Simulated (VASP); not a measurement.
Input of a VASP 6.6.1 run:

Contents of INCAR:

```
SYSTEM = CdTeS4
PREC = Accurate ; ENCUT = 600
EDIFF = 1E-6 ; ISMEAR = 0
SIGMA = 0.1 ; LREAL = .FALSE.
LASPH = .TRUE. ; NELM = 60
ALGO = Normal ; ISIF = 3
LWAVE = .FALSE. ; LCHARG = .FALSE.
GGA = PE ; IBRION = 2
NSW = 90 ; EDIFFG = -0.04
```

The input KPOINTS:

```
Automatic mesh
0
G
  4 4 4
  0 0 0
```

Contents of POSCAR:

```
CdTeS4
1.0
    0.0000000000      4.1103442400      4.1103442400
    4.1103442400      0.0000000000      4.1103442400
    4.1103442400      4.1103442400      0.0000000000
Cd Te S
1 1 4
Direct
    0.7500000000      0.7500000000      0.7500000000
    0.0000000000      0.0000000000      0.0000000000
    0.3750000000      0.3750000000      0.8750000000
    0.3750000000      0.8750000000      0.3750000000
    0.8750000000      0.3750000000      0.3750000000
    0.3750000000      0.3750000000      0.3750000000
```

Potentials or basis: VASP PAW PBE potentials, release 64 (Cd, Te, S).

Run with:

```console
$ cat potpaw_PBE.64/Cd/POTCAR potpaw_PBE.64/Te/POTCAR potpaw_PBE.64/S/POTCAR > POTCAR
$ mpirun -np 1 vasp_std > vasp.out
```

Problem. Predict the relaxed volume.

Solution. 21.34 Å³/atom.

Problem. Predict the relaxed cell.

Solution. a = 5.658 Å, b = 5.658 Å, c = 5.658 Å, α = 60.00°, β = 60.00°, γ = 60.00°.

Step by step:
```
step  energy change (eV)  largest force (eV/Å)  pressure (GPa)  volume (Å³)
   1              0.0000                0.0584           -6.39       138.89
   2             -0.4328                0.1155           -0.62       121.14
   3             -0.4354                0.1207           -0.01       119.90
   4             -0.4352                0.1220            0.17       119.54
   5             -0.4382                0.1309            0.18       119.50
   6             -0.4485                0.1542            0.25       119.38
   7             -0.4721                0.1799            0.55       119.13
   8             -0.5434                0.1945            1.72       118.65
   9             -0.2888                1.4220            7.32       117.68
  10             -0.5517                0.1226            2.06       118.55
  11             -0.5554                0.0172            2.57       118.42
  12             -0.5562                0.0106            2.58       118.46
  13             -0.5584                0.0115            2.62       118.59
  14             -0.5616                0.0583            2.70       118.86
  15             -0.5630                0.1697            2.94       119.39
  16             -0.5689                0.1630            2.77       119.78
  17             -0.5844                0.1438            2.28       120.94
  18             -0.6068                0.1045            1.37       123.28
  19             -0.6193                0.0342           -0.17       128.06
```

The PBE cell relaxation behind this (6 atoms in its input) took 5 min (wall time) on one MPI rank of Intel Xeon 6975P-C (Granite Rapids). The host was shared, so the time is rough.
